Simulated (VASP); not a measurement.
# Sb (P-1) in VASP: single point with PBEsol

Aim: the single point of Sb with PBEsol.

Everything below comes from runs of VASP 6.6.1. Logs are shortened: lines on timing, memory, paths and dates and some standing lists are left out, and cuts for length are marked.

**1. The cell of the first run**

The typed cell holds 6 atoms: a = 8.002 Å, b = 8.002 Å, c = 4.273 Å, α = 71.61°, β = 128.22°, γ = 120.00°.

**2. Single point, PBEsol**

INCAR reads:

```
SYSTEM = Sb
PREC = Accurate ; ENCUT = 500
EDIFF = 1E-6 ; ISMEAR = 0
SIGMA = 0.1 ; LREAL = .FALSE.
LASPH = .TRUE. ; NELM = 120
ALGO = Normal ; ISIF = 2
LWAVE = .FALSE. ; LCHARG = .FALSE.
GGA = PS ; NBANDS = 24
GGA_COMPAT = .FALSE.
```

KPOINTS reads:

```
regular mesh
0
G
  6 6 10
  0 0 0
```

POSCAR reads:

```
Sb
1.0
    8.0014882222     -0.0001378601     -0.0323465652
   -4.0008635014      6.9293658851     -0.0428924533
   -2.6301646269      0.0590283538      3.3668036989
Sb
6
Direct
    0.4441843790      0.3550537640      0.2638864775
    0.7775177124      0.0217204307      0.2638864775
    0.1108510457      0.6883870974      0.2638864775
    0.2224822876      0.9782795693      0.7361135225
    0.5558156210      0.6449462360      0.7361135225
    0.8891489543      0.3116129026      0.7361135225
```

Potentials or basis: VASP PAW PBE potentials, release 64 (Sb).

Run with:

```sh
cat potpaw_PBE.64/Sb/POTCAR > POTCAR
mpirun -np 1 vasp_std > vasp.out
```

OUTCAR:

```text
SYSTEM = Sb
   PREC = Accurate
   ENCUT = 500
   EDIFF = 1E-6
   ISMEAR = 0
   LREAL = .FALSE.
   LASPH = .TRUE.
   NELM = 120
   ISIF = 2
   GGA = PS

 ion  position               nearest neighbor table
   1  0.444  0.355  0.264-   5 2.90   6 2.96   5 2.98   4 3.36   6 3.39   4 3.40
   2  0.778  0.022  0.264-   6 2.90   4 2.96   6 2.98   5 3.36   4 3.39   5 3.40
   3  0.111  0.688  0.264-   4 2.90   5 2.96   4 2.98   6 3.36   5 3.39   6 3.40
   4  0.222  0.978  0.736-   3 2.90   2 2.96   3 2.98   1 3.36   2 3.39   1 3.40
   5  0.556  0.645  0.736-   1 2.90   3 2.96   1 2.98   2 3.36   3 3.39   2 3.40
   6  0.889  0.312  0.736-   2 2.90   1 2.96   2 2.98   3 3.36   1 3.39   3 3.40

  LATTYP: Found a triclinic cell.
 ALAT       =     4.2727763173
 B/A-ratio  =     2.3568355339
 C/A-ratio  =     1.8726825395
 COS(alpha) =     0.0043463092
 COS(beta)  =     0.3155282686
 COS(gamma) =     0.7812547574

  Lattice vectors:

 A1 = (  -2.6301646269,   0.0590283538,   3.3668036989)
 A2 = (   0.1109943415,   0.1769472013,  10.0680645315)
 A3 = (  -4.0008635014,   6.9293658851,  -0.0428924533)

Analysis of symmetry for initial positions (statically):
=====================================================================
 Subroutine PRICEL returns following result:

  LATTYP: Found a triclinic cell.
 ALAT       =     8.0015536035
 B/A-ratio  =     0.5773502692
 C/A-ratio  =     0.5387658777
 COS(alpha) =     0.0011839745
 COS(beta)  =     0.3147839346
 COS(gamma) =     0.8660254037

  Lattice vectors:

 A1 = (  -8.0014882210,   0.0001378594,   0.0323465652)
 A2 = (  -4.0007839075,   2.3098345815,  -0.0035152960)
 A3 = (  -1.3705396866,  -2.3687250759,  -3.3309418377)

   3 primitive cells build up your supercell.

 Routine SETGRP: Setting up the symmetry group for a
 triclinic supercell.

 Subroutine GETGRP returns: Found  2 space group operations
 (whereof  2 operations were pure point group operations)
 out of a pool of  2 trial point group operations.

The static configuration has the point symmetry S_2 .

Analysis of symmetry for dynamics (positions and initial velocities):
=====================================================================
 Subroutine PRICEL returns following result:

  LATTYP: Found a triclinic cell.
 ALAT       =     8.0015536035
 B/A-ratio  =     0.5773502692
 C/A-ratio  =     0.5387658777
 COS(alpha) =     0.0011839745
 COS(beta)  =     0.3147839346
 COS(gamma) =     0.8660254037

  Lattice vectors:

 A1 = (  -8.0014882210,   0.0001378594,   0.0323465652)
 A2 = (  -4.0007839075,   2.3098345815,  -0.0035152960)
 A3 = (  -1.3705396866,  -2.3687250759,  -3.3309418377)

   3 primitive cells build up your supercell.

 Routine SETGRP: Setting up the symmetry group for a
 triclinic supercell.

 Subroutine GETGRP returns: Found  2 space group operations
 (whereof  2 operations were pure point group operations)
 out of a pool of  2 trial point group operations.

The dynamic configuration has the point symmetry S_2 .

 Subroutine INISYM returns: Found  2 space group operations
 (whereof  2 operations are pure point group operations),
 and found     3 'primitive' translations

----------------------------------------------------------------------------------------

                                     Primitive cell

  volume of cell :      62.0366

  direct lattice vectors                    reciprocal lattice vectors
    -8.001488221  0.000137859  0.032346565    -0.124156613 -0.214737193  0.203790691
    -4.000783907  2.309834582 -0.003515296    -0.001227678  0.430340050 -0.305521602
    -1.370539687 -2.368725076 -3.330941838    -0.001204381 -0.002539457 -0.297913960

  length of vectors
     8.001553604  4.619699127  4.310964050     0.321025812  0.527766534  0.297927217

  position of ions in fractional coordinates (direct lattice)
     0.464648335  0.801274814  0.736113522
     0.535351666  0.198725185  0.263886478

  ion indices of the primitive-cell ions
   primitive index   ion index
                 1           1
                 2           5

----------------------------------------------------------------------------------------

 KPOINTS: regular mesh

Automatic generation of k-mesh.
 Grid dimensions read from file:
 generate k-points for:    6    6   10

 Generating k-lattice:

  Cartesian coordinates                     Fractional coordinates (reciprocal lattice)
     0.020894793  0.012163913  0.016109858     0.166666667  0.000000000  0.000000000
    -0.000001294  0.024048861 -0.000422647    -0.000000000  0.166666667  0.000000000
     0.000120438  0.000253946  0.029791396     0.000000000 -0.000000000  0.100000000

  Length of vectors
     0.029053067  0.024052575  0.029792722

  Shift w.r.t. Gamma in fractional coordinates (k-lattice)
     0.000000000  0.000000000  0.000000000

 Subroutine IBZKPT returns following result:
 ===========================================

 Found    184 irreducible k-points:

 Following reciprocal coordinates:
            Coordinates               Weight
  0.000000  0.000000  0.000000      1.000000
  0.166667  0.000000  0.000000      2.000000
  0.333333 -0.000000  0.000000      2.000000
  0.500000  0.000000  0.000000      1.000000
  0.000000  0.166667  0.000000      2.000000
  0.166667  0.166667 -0.000000      2.000000
[... 16 lines left out ...]
  0.333333  0.000000  0.100000      2.000000
  0.500000  0.000000  0.100000      2.000000
 [... further k-points ...]
   k-points           NKPTS =    184   k-points in BZ     NKDIM =    184   number of bands    NBANDS=     24
   number of dos      NEDOS =    301   number of ions     NIONS =      6
   total plane-waves  NPLWV = 115200
   dimension x,y,z NGX =    60 NGY =   60 NGZ =   32
   dimension x,y,z NGXF=   120 NGYF=  120 NGZF=   64
   ions per type =               6
   NGX,Y,Z   is equivalent  to a cutoff of  12.47, 12.47, 12.45 a.u.
   NGXF,Y,Z  is equivalent  to a cutoff of  24.93, 24.93, 24.90 a.u.
 SYSTEM =  Sb
   PREC   = accura    normal or accurate (medium, high low for compatibility)
   ISTART =      0    job   : 0-new  1-cont  2-samecut
   ICHARG =      2    charge: 1-file 2-atom 10-const
   ISPIN  =      1    spin polarized calculation?
   LNONCOLLINEAR =      F non collinear calculations
   LSORBIT =      F    spin-orbit coupling
   LASPH  =      T    aspherical Exc in radial PAW
   ENCUT  =  500.0 eV  36.75 Ry    6.06 a.u.  14.59 14.59  7.79*2*pi/ulx,y,z
   NELM   =    120;   NELMIN=  2; NELMDL= -5     # of ELM steps
   EDIFF  = 0.1E-05   stopping-criterion for ELM
   LREAL  =      F    real-space projection
   EDIFFG = 0.1E-04   stopping-criterion for IOM
   NSW    =      0    number of steps for IOM
   IBRION =     -1    ionic relax: 0-MD 1-quasi-New 2-CG
   NFREE  =      0    steps in history (QN), initial steepest desc. (CG)
   ISIF   =      2    stress and relaxation
   ISYM   =      2    0-nonsym 1-usesym 2-fastsym
   POTIM  = 0.5000    time-step for ionic-motion
   TEBEG  =    0.0;   TEEND  =   0.0 temperature during run
   PSTRESS=    0.0 pullay stress
   NELECT =      30.0000    total number of electrons
   NUPDOWN=      -1.0000    fix difference up-down
   EMIN   =  10.00;   EMAX   =-10.00  energy-range for DOS
   EFERMI =   0.00;   METHOD = LEGACY
   ISMEAR =     0;   SIGMA  =   0.10  broadening in eV -4-tet -1-fermi 0-gaus
   EFERMI_NEDOS =   21; number of points for ismear=-14 and -15
   IALGO  =     38    algorithm
   IMIX   =      4    mixing-type and parameters
     AMIX     =   0.40;   BMIX     =  1.00
     AMIX_MAG =   1.60;   BMIX_MAG =  1.00
  volume/ion in A,a.u.               =      31.02       209.32
  Fermi-wavevector in a.u.,A,eV,Ry     =   0.890961  1.683673 10.800471  0.793812
  Thomas-Fermi vector in A             =   2.012720
   LORBIT       =      0    0 simple, 1 ext, 2 COOP (PROOUT), +10 PAW based schemes
   GGA     = PS    functional components
   LHFCALC =     F    Hartree Fock is set to
   AEXX    =    0.0000 exact exchange contribution
   IVDW    =     0    specifies the selected vdW correction
   LEPSILON=     F    determine dielectric tensor
   LRPA    =     F    only Hartree local field effects (RPA)
 non-spin polarized calculation
 Gauss-broadening in eV      SIGMA  =   0.10
  energy-cutoff  :      500.00
  volume of cell :      186.11
 maximum number of plane-waves:      4761
 NGX is ok and might be reduce to    60

 number of electron      30.0000000 magnetization

 Free energy of the ion-electron system (eV)
  ---------------------------------------------------
  ext. energy  EPLUGINS =         0.00000000
  ---------------------------------------------------
  free energy    TOTEN  =       -27.16711331 eV

  energy without entropy =      -27.16006879  energy(sigma->0) =      -27.16359105

 E-fermi :   6.5853     XC(G=0):  -9.5615

 val. band max:        6.5815694456   @ k =   0.1667  -0.1667   0.1000
 cond. band min:       6.6045007713   @ k =   0.3333   0.0000   0.3000
 fundamental gap:      0.0229313257
 Fermi energy:         6.5853446844

 k-point     1 :       0.0000    0.0000    0.0000
  band No.  band energies     occupation
      1      -5.7066      2.00000
      2      -3.4807      2.00000
      3      -3.4807      2.00000
      4      -2.0069      2.00000
      5      -2.0069      2.00000
      6       1.7669      2.00000
[... 16 lines left out ...]
     23      11.3878      0.00000
     24      11.5281      0.00000

 k-point     2 :       0.1667    0.0000    0.0000
  band No.  band energies     occupation
      1      -5.5980      2.00000
      2      -3.6593      2.00000
      3      -3.5311      2.00000
      4      -2.3295      2.00000
      5      -1.7317      2.00000
      6       1.3214      2.00000
[... 16 lines left out ...]
     23      10.8273      0.00000
     24      11.0805      0.00000

 k-point     3 :       0.3333   -0.0000    0.0000
  band No.  band energies     occupation
      1      -5.2794      2.00000
      2      -4.1752      2.00000
      3      -3.5747      2.00000
      4      -2.6741      2.00000
      5      -1.2269      2.00000
      6       0.4379      2.00000
[... 16 lines left out ...]
     23       9.6852      0.00000
     24       9.9383      0.00000

 k-point     4 :       0.5000    0.0000    0.0000
  band No.  band energies     occupation
      1      -4.7793      2.00000
      2      -4.7793      2.00000
      3      -3.5752      2.00000
      4      -2.8270      2.00000
      5      -0.4669      2.00000
      6      -0.4669      2.00000
[... 16 lines left out ...]
     23       9.6853      0.00000
     24       9.6853      0.00000

 k-point     5 :       0.0000    0.1667    0.0000
  band No.  band energies     occupation
      1      -5.6299      2.00000
      2      -3.9691      2.00000
      3      -3.3487      2.00000
      4      -1.7851      2.00000
      5      -1.7064      2.00000
      6       1.3690      2.00000
[... 16 lines left out ...]
     23      11.2550      0.00000
     24      11.3463      0.00000

 k-point     6 :       0.1667    0.1667   -0.0000
  band No.  band energies     occupation
      1      -5.4559      2.00000
      2      -4.1031      2.00000
      3      -3.7086      2.00000
      4      -1.8388      2.00000
      5      -1.2688      2.00000
      6       0.7192      2.00000
[... 16 lines left out ...]
     23      10.2008      0.00000
     24      11.3819      0.00000
[... 379 lines left out ...]
 k-point    21 :      -0.0000    0.0000    0.1000
  band No.  band energies     occupation
      1      -5.5868      2.00000
      2      -3.5805      2.00000
      3      -3.3083      2.00000
      4      -2.2462      2.00000
      5      -1.8626      2.00000
      6       1.4328      2.00000
[... 16 lines left out ...]
     23      11.3277      0.00000
     24      11.3473      0.00000

 k-point    22 :       0.1667    0.0000    0.1000
  band No.  band energies     occupation
      1      -5.3559      2.00000
      2      -3.8860      2.00000
      3      -3.3910      2.00000
      4      -2.6015      2.00000
      5      -1.6494      2.00000
      6       0.8401      2.00000
[... 16 lines left out ...]
     23       9.7561      0.00000
     24      10.4026      0.00000

 k-point    23 :       0.3333    0.0000    0.1000
  band No.  band energies     occupation
      1      -4.9275      2.00000
      2      -4.4543      2.00000
      3      -3.5203      2.00000
      4      -2.7430      2.00000
      5      -1.0843      2.00000
      6      -0.0004      2.00000
[... 16 lines left out ...]
     23       9.8678      0.00000
     24       9.9326      0.00000

 k-point    24 :       0.5000    0.0000    0.1000
  band No.  band energies     occupation
      1      -5.0049      2.00000
      2      -4.3503      2.00000
      3      -3.6490      2.00000
      4      -2.5915      2.00000
      5      -0.8030      2.00000
      6      -0.2982      2.00000
[... 16 lines left out ...]
     23       9.7367      0.00000
     24       9.9149      0.00000

 [... further k-points ...]
[... 5 lines left out ...]
  --------------------------------------------------------------------------------------
  -------------------------------------------------------------------------------------
  Total       -3.5561029     -2.2565673      0.1297123      1.4261146     -0.0430239     -0.0315740
  in kB      -30.6136996    -19.4262862      1.1166644     12.2771039     -0.3703835     -0.2718132
  external PRESSURE =     -16.3077738 kB  Pullay stress =       0.0000000 kB

 VOLUME and BASIS-vectors are now :
 -----------------------------------------------------------------------------
  energy-cutoff  :      500.00
  volume of cell :      186.11
      direct lattice vectors                 reciprocal lattice vectors
     8.001488222 -0.000137860 -0.032346565     0.125368760  0.072983481  0.096659149
    -4.000863501  6.929365885 -0.042892453    -0.000007765  0.144293169 -0.002535881
    -2.630164627  0.059028354  3.366803699     0.001204381  0.002539457  0.297913960

 POSITION                                       TOTAL-FORCE (eV/Angst)
 -----------------------------------------------------------------------------------
      1.43955      2.47581      0.85886        -0.024914     -0.039888     -0.006635
      5.44033      0.16598      0.86237        -0.024914     -0.039888     -0.006635
     -2.56123      4.78565      0.85534        -0.024914     -0.039888     -0.006635
     -4.06987      6.82228      2.42919         0.024914      0.039888      0.006635
     -0.06909      4.51244      2.43271         0.024914      0.039888      0.006635
      3.93169      2.20261      2.43622         0.024914      0.039888      0.006635
 -----------------------------------------------------------------------------------
    total drift:                                0.000000      0.000000     -0.000000

  FREE ENERGIE OF THE ION-ELECTRON SYSTEM (eV)
  ---------------------------------------------------
  free  energy   TOTEN  =       -27.1671133058 eV

  energy  without entropy=      -27.1600687887  energy(sigma->0) =      -27.16359105
```

It took 15 min on 1 thread of Oxide Virtual Turin-like, shared host; peak memory 0.68 GiB.

What came out:

```
Free energy            : -27.1671 eV
Pressure               : -1.6 GPa
Largest force          : 0.047 eV/Å
Band gap on the k mesh : zero (bands 15 and 16 overlap by 0.66 eV)
```

Forces on the atoms (eV/Å):
```
Sb  -0.025 -0.040 -0.007
Sb  -0.025 -0.040 -0.007
Sb  -0.025 -0.040 -0.007
Sb   0.025  0.040  0.007
Sb   0.025  0.040  0.007
Sb   0.025  0.040  0.007
```

Caveat: the PAW data sets were made with another functional, which shifts forces and pressure a little; spin-orbit coupling is left out, which moves the levels of the heavy elements.

The gap in the log of VASP goes by the Fermi energy; the results here count the filled bands.